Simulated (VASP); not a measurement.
# CaIr3 (Pm-3m) in VASP: single point with HSE06

Aim: the single point of CaIr3 with HSE06.

Everything below comes from runs of VASP 6.6.1. Logs are shortened: lines on timing, memory, paths and dates and some standing lists are left out, and cuts for length are marked.

**1. The cell of the first run**

Symmetry: Pm-3m, No. 221, cubic system. The conventional cell has a = 4.161 Å, b = 4.161 Å, c = 4.161 Å, α = 90.00°, β = 90.00°, γ = 90.00°. Ca (site symmetry m-3m) has 12 Ir at 2.94 Å within 3.9 Å. Ir (site symmetry 4/mmm) has 4 Ca at 2.94 Å and 8 Ir at 2.94 Å within 3.9 Å.

**2. Single point, HSE06**

The input, POSCAR:

```
CaIr3
1.0
    4.1608950000      0.0000000000      0.0000000000
    0.0000000000      4.1608950000      0.0000000000
    0.0000000000      0.0000000000      4.1608950000
Ca Ir
1 3
Direct
    0.0000000000      0.0000000000      0.0000000000
    0.0000000000      0.5000000000      0.5000000000
    0.5000000000      0.0000000000      0.5000000000
    0.5000000000      0.5000000000      0.0000000000
```

The input, INCAR.step1:

```
PREC = Accurate
ENCUT = 400
EDIFF = 1E-5
ISMEAR = -1
SIGMA = 0.1
LREAL = False
LASPH = True
NELM = 120
ALGO = Normal
ISIF = 2
LWAVE = True
LCHARG = False
GGA = PE
NBANDS = 26
GGA_COMPAT = False
```

The input, INCAR.step2:

```
PREC = Accurate
ENCUT = 400
EDIFF = 1E-6
ISMEAR = -1
SIGMA = 0.1
LREAL = False
LASPH = True
NELM = 120
ALGO = Normal
ISIF = 2
LWAVE = False
LCHARG = False
GGA = PE
LHFCALC = True
HFSCREEN = 0.2079
PRECFOCK = Normal
ISTART = 1
NBANDS = 26
GGA_COMPAT = False
```

The input, KPOINTS:

```
regular mesh
0
Gamma
  3 3 3
```

Potentials or basis: VASP PAW PBE potentials, release 64 (Ca_sv, Ir).

The run is started by

```sh
$ cat potpaw_PBE.64/Ca_sv/POTCAR potpaw_PBE.64/Ir/POTCAR > POTCAR
$ cp INCAR.step1 INCAR
$ mpirun -np 1 vasp_std > vasp.out
$ cp INCAR.step2 INCAR
$ mpirun -np 1 vasp_std > vasp.out
```

OUTCAR:

```text
PREC = Accurate
   ENCUT = 400
   EDIFF = 1E-6
   ISMEAR = -1
   LREAL = False
   LASPH = True
   NELM = 120
   ISIF = 2
   GGA = PE
   LHFCALC = True
   HFSCREEN = 0.2079
   PRECFOCK = Normal
   ISTART = 1

 ion  position               nearest neighbor table
   1  0.000  0.000  0.000-   2 2.94   3 2.94   4 2.94   2 2.94   3 2.94   2 2.94   4 2.94   2 2.94
                             3 2.94   4 2.94   3 2.94   4 2.94
   2  0.000  0.500  0.500-   1 2.94   3 2.94   4 2.94   1 2.94   4 2.94   1 2.94   3 2.94   1 2.94
                             3 2.94   4 2.94   4 2.94   3 2.94
   3  0.500  0.000  0.500-   1 2.94   2 2.94   4 2.94   1 2.94   4 2.94   2 2.94   4 2.94   4 2.94
                             1 2.94   2 2.94   1 2.94   2 2.94
   4  0.500  0.500  0.000-   1 2.94   2 2.94   3 2.94   2 2.94   3 2.94   1 2.94   3 2.94   3 2.94
                             1 2.94   2 2.94   2 2.94   1 2.94

  LATTYP: Found a simple cubic cell.
 ALAT       =     4.1608950000

  Lattice vectors:

 A1 = (   4.1608950000,   0.0000000000,   0.0000000000)
 A2 = (   0.0000000000,   4.1608950000,   0.0000000000)
 A3 = (   0.0000000000,   0.0000000000,   4.1608950000)

Analysis of symmetry for initial positions (statically):
=====================================================================
 Subroutine PRICEL returns:
 Original cell was already a primitive cell.

 Routine SETGRP: Setting up the symmetry group for a
 simple cubic supercell.

 Subroutine GETGRP returns: Found 48 space group operations
 (whereof 48 operations were pure point group operations)
 out of a pool of 48 trial point group operations.

The static configuration has the point symmetry O_h .

Analysis of symmetry for dynamics (positions and initial velocities):
=====================================================================
 Subroutine PRICEL returns:
 Original cell was already a primitive cell.

 Routine SETGRP: Setting up the symmetry group for a
 simple cubic supercell.

 Subroutine GETGRP returns: Found 48 space group operations
 (whereof 48 operations were pure point group operations)
 out of a pool of 48 trial point group operations.

The dynamic configuration has the point symmetry O_h .

 Subroutine INISYM returns: Found 48 space group operations
 (whereof 48 operations are pure point group operations),
 and found     1 'primitive' translations

----------------------------------------------------------------------------------------

                                     Primitive cell

  volume of cell :      72.0378

  direct lattice vectors                    reciprocal lattice vectors
     4.160895000  0.000000000  0.000000000     0.240332909  0.000000000  0.000000000
     0.000000000  4.160895000  0.000000000     0.000000000  0.240332909  0.000000000
     0.000000000  0.000000000  4.160895000     0.000000000  0.000000000  0.240332909

  length of vectors
     4.160895000  4.160895000  4.160895000     0.240332909  0.240332909  0.240332909

  position of ions in fractional coordinates (direct lattice)
     0.000000000  0.000000000  0.000000000
     0.000000000  0.500000000  0.500000000
     0.500000000  0.000000000  0.500000000
     0.500000000  0.500000000  0.000000000

  ion indices of the primitive-cell ions
   primitive index   ion index
                 1           1
                 2           2
                 3           3
                 4           4

----------------------------------------------------------------------------------------

 KPOINTS: regular mesh

Automatic generation of k-mesh.
 Grid dimensions read from file:
 generate k-points for:    3    3    3

 Generating k-lattice:

  Cartesian coordinates                     Fractional coordinates (reciprocal lattice)
     0.080110970  0.000000000  0.000000000     0.333333333  0.000000000  0.000000000
     0.000000000  0.080110970  0.000000000     0.000000000  0.333333333  0.000000000
     0.000000000  0.000000000  0.080110970     0.000000000  0.000000000  0.333333333

  Length of vectors
     0.080110970  0.080110970  0.080110970

  Shift w.r.t. Gamma in fractional coordinates (k-lattice)
     0.000000000  0.000000000  0.000000000

 Subroutine IBZKPT returns following result:
 ===========================================

 Found      4 irreducible k-points:

 Following reciprocal coordinates:
            Coordinates               Weight
  0.000000  0.000000  0.000000      1.000000
  0.333333  0.000000  0.000000      6.000000
  0.333333  0.333333  0.000000     12.000000
  0.333333  0.333333  0.333333      8.000000
   k-points           NKPTS =      4   k-points in BZ     NKDIM =     27   number of bands    NBANDS=     26
   number of dos      NEDOS =    301   number of ions     NIONS =      4
   total plane-waves  NPLWV =  21952
   dimension x,y,z NGX =    28 NGY =   28 NGZ =   28
   dimension x,y,z NGXF=    56 NGYF=   56 NGZF=   56
   ions per type =               1   3
   NGX,Y,Z   is equivalent  to a cutoff of  11.19, 11.19, 11.19 a.u.
   NGXF,Y,Z  is equivalent  to a cutoff of  22.37, 22.37, 22.37 a.u.
 SYSTEM =  unknown system
   PREC   = accura    normal or accurate (medium, high low for compatibility)
   ISTART =      1    job   : 0-new  1-cont  2-samecut
   ICHARG =      0    charge: 1-file 2-atom 10-const
   ISPIN  =      1    spin polarized calculation?
   LNONCOLLINEAR =      F non collinear calculations
   LSORBIT =      F    spin-orbit coupling
   LASPH  =      T    aspherical Exc in radial PAW
   ENCUT  =  400.0 eV  29.40 Ry    5.42 a.u.   6.79  6.79  6.79*2*pi/ulx,y,z
   NELM   =    120;   NELMIN=  2; NELMDL=  0     # of ELM steps
   EDIFF  = 0.1E-05   stopping-criterion for ELM
   LREAL  =      F    real-space projection
   EDIFFG = 0.1E-04   stopping-criterion for IOM
   NSW    =      0    number of steps for IOM
   IBRION =     -1    ionic relax: 0-MD 1-quasi-New 2-CG
   NFREE  =      0    steps in history (QN), initial steepest desc. (CG)
   ISIF   =      2    stress and relaxation
   ISYM   =      3    0-nonsym 1-usesym 2-fastsym
   POTIM  = 0.5000    time-step for ionic-motion
   TEBEG  =    0.0;   TEEND  =   0.0 temperature during run
   PSTRESS=    0.0 pullay stress
   NELECT =      37.0000    total number of electrons
   NUPDOWN=      -1.0000    fix difference up-down
   EMIN   =  10.00;   EMAX   =-10.00  energy-range for DOS
   EFERMI =   0.00;   METHOD = LEGACY
   ISMEAR =    -1;   SIGMA  =   0.10  broadening in eV -4-tet -1-fermi 0-gaus
   EFERMI_NEDOS =   21; number of points for ismear=-14 and -15
   IALGO  =     38    algorithm
   IMIX   =      1    mixing-type and parameters
     AMIX     =   0.40;   BMIX     =  1.00
     AMIX_MAG =   1.60;   BMIX_MAG =  1.00
  volume/ion in A,a.u.               =      18.01       121.53
  Fermi-wavevector in a.u.,A,eV,Ry     =   1.311058  2.477541 23.386696  1.718874
  Thomas-Fermi vector in A             =   2.441546
   LORBIT       =      0    0 simple, 1 ext, 2 COOP (PROOUT), +10 PAW based schemes
   GGA     = PE    functional components
   LHFCALC =     T    Hartree Fock is set to
   PRECFOCK=normal    Normal, Fast or Accurate (Low or Medium for compatibility)
   ENCUT4O =  -1.0   cutoff for four orbital integrals eV
   NKREDX  =     1    reduce k-point grid by
   NKREDY  =     1    reduce k-point grid by
   NKREDZ  =     1    reduce k-point grid by
   AEXX    =    0.2500 exact exchange contribution
   HFSCREEN=    0.2079 screening length (either q_TF or 0.3 A-1)
   HFSCREENC=   0.2079 screening length for correlation (either q_TF or 0.3 A-1)
   ENCUTFOCK=  -1.0 apply spherical cutoff to Coloumb kernel
   IVDW    =     0    specifies the selected vdW correction
   LEPSILON=     F    determine dielectric tensor
   LRPA    =     F    only Hartree local field effects (RPA)
 non-spin polarized calculation
  energy-cutoff  :      400.00
  volume of cell :       72.04
 maximum number of plane-waves:      1357
 NGX is ok and might be reduce to    28

 number of electron      37.0000018 magnetization

 Free energy of the ion-electron system (eV)
  ---------------------------------------------------
  ext. energy  EPLUGINS =         0.00000000
  ---------------------------------------------------
  free energy    TOTEN  =       -31.46275165 eV

  energy without entropy =      -31.33037441  energy(sigma->0) =      -31.39656303

 E-fermi :   5.2577     XC(G=0):  -9.9215

 val. band max:        5.1971299876   @ k =   0.3333   0.3333   0.0000
 cond. band min:       5.2708289427   @ k =   0.3333   0.0000   0.0000
 fundamental gap:      0.0736989551
 Fermi energy:         5.2577456506

 k-point     1 :       0.0000    0.0000    0.0000
  band No.  band energies     occupation
      1     -36.4428      2.00000
      2     -16.1012      2.00000
      3     -16.1012      2.00000
      4     -16.1012      2.00000
      5      -2.6236      2.00000
      6       0.1427      2.00000
      7       0.6616      2.00000
      8       0.6616      2.00000
      9       0.8545      2.00000
     10       0.8545      2.00000
     11       0.8545      2.00000
     12       3.7967      2.00000
     13       3.7968      2.00000
     14       3.7968      2.00000
     15       5.4802      0.19513
     16       5.4802      0.19510
     17       7.0639      0.00000
     18       7.5187      0.00000
     19       7.5187      0.00000
     20       7.5187      0.00000
     21       9.1340      0.00000
     22       9.1340      0.00000
     23       9.1340      0.00000
     24      12.0184      0.00000
     25      12.0184      0.00000
     26      14.5479      0.00000

 k-point     2 :       0.3333    0.0000    0.0000
  band No.  band energies     occupation
      1     -36.4382      2.00000
      2     -16.1899      2.00000
      3     -16.1152      2.00000
      4     -16.1152      2.00000
      5      -1.2870      2.00000
      6       0.8625      2.00000
      7       1.0439      2.00000
      8       1.2670      2.00000
      9       1.7087      2.00000
     10       1.7087      2.00000
     11       1.7818      2.00000
     12       3.1980      2.00000
     13       3.7930      2.00000
     14       3.7930      2.00000
     15       4.4246      1.99952
     16       4.8902      1.95057
     17       4.8902      1.95056
     18       5.0305      1.81310
     19       5.2708      0.93468
     20       5.9991      0.00121
     21       7.5477      0.00000
     22      10.4616      0.00000
     23      10.4616      0.00000
     24      11.8007      0.00000
     25      12.6870      0.00000
     26      13.8349      0.00000

 k-point     3 :       0.3333    0.3333    0.0000
  band No.  band energies     occupation
      1     -36.4355      2.00000
      2     -16.1838      2.00000
      3     -16.1653      2.00000
      4     -16.1275      2.00000
      5      -0.2083      2.00000
      6       1.6242      2.00000
      7       1.7058      2.00000
      8       1.7081      2.00000
      9       1.7144      2.00000
     10       2.3290      2.00000
     11       2.5328      2.00000
     12       2.5541      2.00000
     13       2.7078      2.00000
     14       3.7612      2.00000
     15       4.0729      1.99999
     16       4.3239      1.99982
     17       4.4186      1.99955
     18       4.5172      1.99879
     19       5.1971      1.29413
     20       6.1235      0.00035
     21       6.2556      0.00009
     22       8.9996      0.00000
     23      10.3044      0.00000
     24      11.4816      0.00000
     25      12.2138      0.00000
     26      13.0751      0.00000

 k-point     4 :       0.3333    0.3333    0.3333
  band No.  band energies     occupation
      1     -36.4345      2.00000
      2     -16.1757      2.00000
      3     -16.1488      2.00000
      4     -16.1488      2.00000
      5      -0.1003      2.00000
      6       0.9115      2.00000
      7       0.9115      2.00000
      8       1.2561      2.00000
      9       2.5504      2.00000
     10       2.7302      2.00000
     11       2.7302      2.00000
     12       3.6356      2.00000
     13       3.7760      2.00000
     14       3.7881      2.00000
     15       3.7881      2.00000
     16       4.0182      1.99999
     17       4.0182      1.99999
     18       4.8914      1.94998
     19       4.8914      1.94997
     20       7.1217      0.00000
     21       7.1242      0.00000
     22       9.1682      0.00000
     23       9.1682      0.00000
     24      10.6985      0.00000
     25      10.6985      0.00000
     26      12.8569      0.00000

------------------------ aborting loop because EDIFF is reached ----------------------------------------

  FORCE on cell =-STRESS in cart. coord.  units (eV):
  Direction    XX          YY          ZZ          XY          YZ          ZX
  --------------------------------------------------------------------------------------
  -------------------------------------------------------------------------------------
  Total       -8.7500794     -8.7500794     -8.7500794      0.0000000      0.0000000      0.0000000
  in kB     -194.6087240   -194.6087240   -194.6087240      0.0000000      0.0000000      0.0000000
  external PRESSURE =    -194.6087240 kB  Pullay stress =       0.0000000 kB

 VOLUME and BASIS-vectors are now :
 -----------------------------------------------------------------------------
  energy-cutoff  :      400.00
  volume of cell :       72.04
      direct lattice vectors                 reciprocal lattice vectors
     4.160895000  0.000000000  0.000000000     0.240332909  0.000000000  0.000000000
     0.000000000  4.160895000  0.000000000     0.000000000  0.240332909  0.000000000
     0.000000000  0.000000000  4.160895000     0.000000000  0.000000000  0.240332909

 POSITION                                       TOTAL-FORCE (eV/Angst)
 -----------------------------------------------------------------------------------
      0.00000      0.00000      0.00000         0.000000      0.000000      0.000000
      0.00000      2.08045      2.08045         0.000000      0.000000      0.000000
      2.08045      0.00000      2.08045         0.000000      0.000000      0.000000
      2.08045      2.08045      0.00000         0.000000      0.000000      0.000000
 -----------------------------------------------------------------------------------
    total drift:                               -0.000001     -0.000004      0.000004

  FREE ENERGIE OF THE ION-ELECTRON SYSTEM (eV)
  ---------------------------------------------------
  free  energy   TOTEN  =       -31.4627516485 eV

  energy  without entropy=      -31.3303744099  energy(sigma->0) =      -31.39656303
```

Wall time 8.8 min (1 thread of Intel Xeon 8481C, shared host); peak memory 0.3 GiB.

Results:

| Item | Value |
| --- | --- |
| Free energy | -31.4628 eV |
| Pressure | -19.5 GPa |
| Band gap on the k mesh | zero (an odd number of electrons rules out a gap without spin polarisation) |

Levels at points of the mesh, in eV from the Fermi level:
| k point | band 15 | band 16 | band 17 | band 18 | band 19 | band 20 | band 21 | band 22 |
| --- | --- | --- | --- | --- | --- | --- | --- | --- |
| (0.00, 0.00, 0.00) | 0.22 | 0.22 | 1.81 | 2.26 | 2.26 | 2.26 | 3.88 | 3.88 |

Caveat: the k points lie up to 0.50 Å⁻¹ apart, too coarse for converged energies and pressures of a metal; the PAW data sets were made with another functional, which shifts forces and pressure a little; spin-orbit coupling is left out, which moves the levels of the heavy elements.

The gap in the log of VASP goes by the Fermi energy; the results here count the filled bands.